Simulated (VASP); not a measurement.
Write the native input for VASP 6.6.1 that does the following.

```
Task                   : single point
Functional             : PBEsol
Potentials or basis    : VASP PAW PBE potentials, release 64 (S, Ta_pv, W_sv, Se)
Cutoff                 : 400 eV
k mesh                 : 12 × 12 × 1
Occupations            : gaussian, width 0.04 eV
Spin                   : no spin polarisation
Dipole correction      : yes
Further INCAR settings : ALGO = Normal; EDIFF = 1e-06; NBANDS = 34; NELMDL = -8
```

The structure of TaWSeS3 (an interface model) lies in POSCAR:

```
TaWSeS3
1.0
    3.2521115893      0.0000000000      0.0000000000
   -1.6260557946      2.8164112523      0.0000000000
    0.0000000000      0.0000000000     24.9200000000
S Ta W Se
3 1 1 1
Direct
    0.6666666667      0.3333333333      0.3122047147
    0.6666666667      0.3333333333      0.4384548066
    0.0000000000      0.0000000000      0.5589501283
    0.3333333333      0.6666666667      0.3754987259
    0.3333333333      0.6666666667      0.6197064187
    0.0000000000      0.0000000000      0.6875608077
```

One way to write it, as run:

INCAR

```
SYSTEM = TaWSeS3
ALGO = Normal
DIPOL = 0.5 0.5 0.499
EDIFF = 1E-6
ENCUT = 400
GGA = PS
GGA_COMPAT = .False.
IDIPOL = 3
ISIF = 2
ISMEAR = 0
LASPH = .True.
LCHARG = .False.
LDIPOL = .True.
LREAL = .False.
LWAVE = .False.
NBANDS = 34
NELM = 120
NELMDL = -8
PREC = Accurate
SIGMA = 0.04
```

KPOINTS

```
k-points
0
Gamma
  12 12 1
  0 0 0
```

Potentials or basis: VASP PAW PBE potentials, release 64 (S, Ta_pv, W_sv, Se).

Run with:

```bash
$ cat potpaw_PBE.64/S/POTCAR potpaw_PBE.64/Ta_pv/POTCAR potpaw_PBE.64/W_sv/POTCAR potpaw_PBE.64/Se/POTCAR > POTCAR
$ mpirun -np 1 vasp_std > vasp.out
```

It gave:

The largest force is 0.060 eV/Å and the band gap on the k mesh is zero (an odd number of electrons rules out a gap without spin polarisation).

Caveat: the PAW data sets were made with another functional, which shifts forces and pressure a little; spin-orbit coupling is left out, which moves the levels of the heavy elements; an odd number of electrons without spin polarisation forces a metal; a magnetic or distorted state may lie lower.

Run time: 4 min on 1 thread of Intel Xeon 8481C (shared host), peak memory 0.37 GiB.
